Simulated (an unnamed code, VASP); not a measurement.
**Cd3SeS2: VASP beside the unnamed code**

INCAR

```
PREC     = Accurate       # precision mode
ENCUT    = 520            # plane-wave cutoff, eV
EDIFF    = 1E-7           # SCF threshold, eV
ISMEAR   = 0              # smearing method
SIGMA    = 0.1            # smearing width, eV
LREAL    = False          # projectors in reciprocal space
LASPH    = True           # aspherical terms in the spheres
NELM     = 80             # most SCF steps
ALGO     = Normal         # electronic algorithm
ISIF     = 2              # what is computed and relaxed
LWAVE    = False          # write WAVECAR
LCHARG   = False          # write CHGCAR
GGA      = PE             # functional
NBANDS   = 66             # bands
```

File KPOINTS:

```
Automatic mesh
0
Gamma
  4 2 4
```

File POSCAR:

```
Cd3SeS2
1.0
    0.0000000000     -4.2551660147      0.0000000000
    8.5103320293      0.0000000000      0.0000000000
   -2.1275830073      2.1275830073      9.0157307757
Cd Se S
6 2 4
Direct
    0.8388773040      0.4194386520      0.6777546079
    0.8388773040      0.9194386520      0.6777546079
    0.5000000000      0.2500000000      1.0000000000
    0.5000000000      0.7500000000      0.0000000000
    0.1611226960      0.0805613480      0.3222453921
    0.1611226960      0.5805613480      0.3222453921
    0.2500000000      0.3750000000      0.5000000000
    0.2500000000      0.8750000000      0.5000000000
    0.5804506580      0.0402253290      0.1609013161
    0.5804506580      0.5402253290      0.1609013161
    0.9195493420      0.2097746710      0.8390986839
    0.9195493420      0.7097746710      0.8390986839
```

Input for the unnamed code:

```yaml
crystal:
  lattice:
    - [0.0, -4.2551660147, 0.0]
    - [8.5103320293, 0.0, 0.0]
    - [-2.1275830073, 2.1275830073, 9.0157307757]
  atoms:
    - { symbol: Cd, position: [0.838877304, 0.419438652, 0.6777546079] }
    - { symbol: Cd, position: [0.838877304, 0.919438652, 0.6777546079] }
    - { symbol: Cd, position: [0.5, 0.25, 1.0] }
    - { symbol: Cd, position: [0.5, 0.75, 0.0] }
    - { symbol: Cd, position: [0.161122696, 0.080561348, 0.3222453921] }
    - { symbol: Cd, position: [0.161122696, 0.580561348, 0.3222453921] }
    - { symbol: Se, position: [0.25, 0.375, 0.5] }
    - { symbol: Se, position: [0.25, 0.875, 0.5] }
    - { symbol: S, position: [0.580450658, 0.040225329, 0.1609013161] }
    - { symbol: S, position: [0.580450658, 0.540225329, 0.1609013161] }
    - { symbol: S, position: [0.919549342, 0.209774671, 0.8390986839] }
    - { symbol: S, position: [0.919549342, 0.709774671, 0.8390986839] }
basis:
  ecutwfc: 420
kpoints:
  mp_grid: { grid: [4, 2, 4] }
hamiltonian:
  xc: pbe
scf:
  occupations: { method: gaussian, width: 0.1 }
  lower_state_search: "off"
output:
  forces: true
  stress: true
  eigenvalues: true
```

Alike in both runs: task single point; functional PBE; k mesh 4 × 2 × 4; occupations gaussian, width 0.1 eV; no spin polarisation.

```csv
,VASP,unnamed code
version,VASP 6.6.1,unnamed code
potentials or method,"VASP PAW PBE potentials, release 64 (Cd, Se, S)","scalar-relativistic, plane waves, PAW"
plane-wave cutoff (eV),520,420
valence electrons in the cell,108,176
```

|  | VASP | unnamed code | unnamed code less VASP |
| --- | --- | --- | --- |
| gap on the k mesh at the Fermi level (eV) | 0.79 | 0.79 | 0.000 |
| least direct gap on the mesh (eV) | 0.79 | 0.79 | 0.000 |
| pressure (GPa) | 0.3 | 0.1 | -0.28 |
| traceless stress, the component that is largest in VASP (GPa) | -0.10 | -0.10 | +0.002 |

VASP's potentials hold 108 valence electrons a cell and the unnamed code's 176, so a difference there can come from the potentials and not from the codes.

How long it took:

- unnamed code: 16 s of wall time on 1 thread of an Intel Xeon Gold 6455B (Sapphire Rapids), started by `dft run input.yaml --threads 1 --pin off --max-ram 2560MiB --backend cpu --events-out ev --progress --plain --runs-dir out`.

Each run was timed once on a host shared with other jobs, which can slow it. A run may also have computed things that aren't shown. The unnamed code was a development build. These times show the scale of the cost.
